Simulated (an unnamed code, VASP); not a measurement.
**LaTeBr: VASP beside the unnamed code**

File INCAR:

```
PREC = Accurate ; ENCUT = 450
EDIFF = 1E-7 ; ISMEAR = 0
SIGMA = 0.02 ; LREAL = F
LASPH = T ; NELM = 200
ALGO = Normal ; ISIF = 2
LWAVE = F ; LCHARG = F
LDIPOL = T ; IDIPOL = 3
DIPOL = 0.5 0.5 0.500 ; GGA = PE
IVDW = 12 ; IBRION = 2
NSW = 60 ; EDIFFG = -0.01
GGA_COMPAT = F ; NELMIN = 4
LMAXMIX = 6 ; NELMDL = -8
```

The input KPOINTS:

```
regular mesh
0
Gamma
  9 9 1
```

POSCAR

```
LaTeBr
1.0
    4.2402249340      0.0000000000      0.0000000000
   -2.1201124670      3.6721425106      0.0000000000
    0.0000000000      0.0000000000     32.0000000000
La Te Br
1 1 1
Direct
    0.0000000000      0.0000000000      0.5011543538
    0.3333333333      0.6666666667      0.5588053131
    0.3333333333      0.6666666667      0.4400403331
```

Input for the unnamed code:

```yaml
crystal:
  lattice:
    - [4.240224934, 0.0, 0.0]
    - [-2.120112467, 3.6721425106, 0.0]
    - [0.0, 0.0, 32.0]
  atoms:
    - { symbol: La, position: [0.0, 0.0, 0.5011543538] }
    - { symbol: Te, position: [0.3333333333, 0.6666666667, 0.5588053131] }
    - { symbol: Br, position: [0.3333333333, 0.6666666667, 0.4400403331] }
  periodic: [true, true, false]
basis:
  ecutwfc: 420
kpoints:
  mp_grid: { grid: [9, 9, 1] }
  band_path:
    path:
      - [0, 0, 0]
      - [0.5, 0, 0]
      - [0.3333333333333, 0.3333333333333, 0]
      - [0, 0, 0]
    npoints: 8
hamiltonian:
  xc: pbe
  dispersion: d3bj
scf:
  occupations: { method: gaussian, width: 0.02 }
output:
  forces: true
  stress: true
  eigenvalues: true
  write_density: true
  write_potential: true
  elf: true
  volumetric_format: npy
relax:
  adjacent_minimum: "off"
  f_tol: 0.01
  max_steps: 40
```

Change from the starting cell: biaxial strain -0.020, atoms relaxed.

Alike in both runs: task relaxation of the atoms; functional PBE; dispersion D3(BJ); k mesh 9 × 9 × 1; occupations gaussian, width 0.02 eV; no spin polarisation.

|  | VASP | unnamed code |
| --- | --- | --- |
| version | VASP 6.6.1 | unnamed code |
| potentials or method | VASP PAW PBE potentials, release 64 (La, Te, Br) | scalar-relativistic, plane waves, PAW |
| plane-wave cutoff (eV) | 450 | 420 |
| valence electrons in the cell | 24 | 34 |

|  | VASP | unnamed code | unnamed code less VASP |
| --- | --- | --- | --- |
| gap on the k mesh at the Fermi level, each at its own relaxed structure (eV) | 1.67 | 1.67 | -0.003 |

VASP's potentials hold 24 valence electrons a cell and the unnamed code's 34, so a difference there can come from the potentials and not from the codes. The unnamed code's warnings: stress scf threshold loose, xc potential rough in thin density.

Neither program's run includes spin-orbit coupling.

How long it took:

|  | VASP | unnamed code |
| --- | --- | --- |
| wall time | not given | 32 s |
| run on | 1 core | 2 threads |
| processor | AMD EPYC 7R13 (Zen 3) | Arm Neoverse V2 |
| launch command | `mpirun -np 1 vasp_std > vasp.out` | `dft run input.yaml --threads 2 --pin off --max-ram 5632MiB --backend cpu --events-out ev --progress --plain --runs-dir out` |

Each time is that of a single run on a shared host, so it is rough. The unnamed code's time covers its whole relaxation, of 4 steps. The unnamed code was a development build.
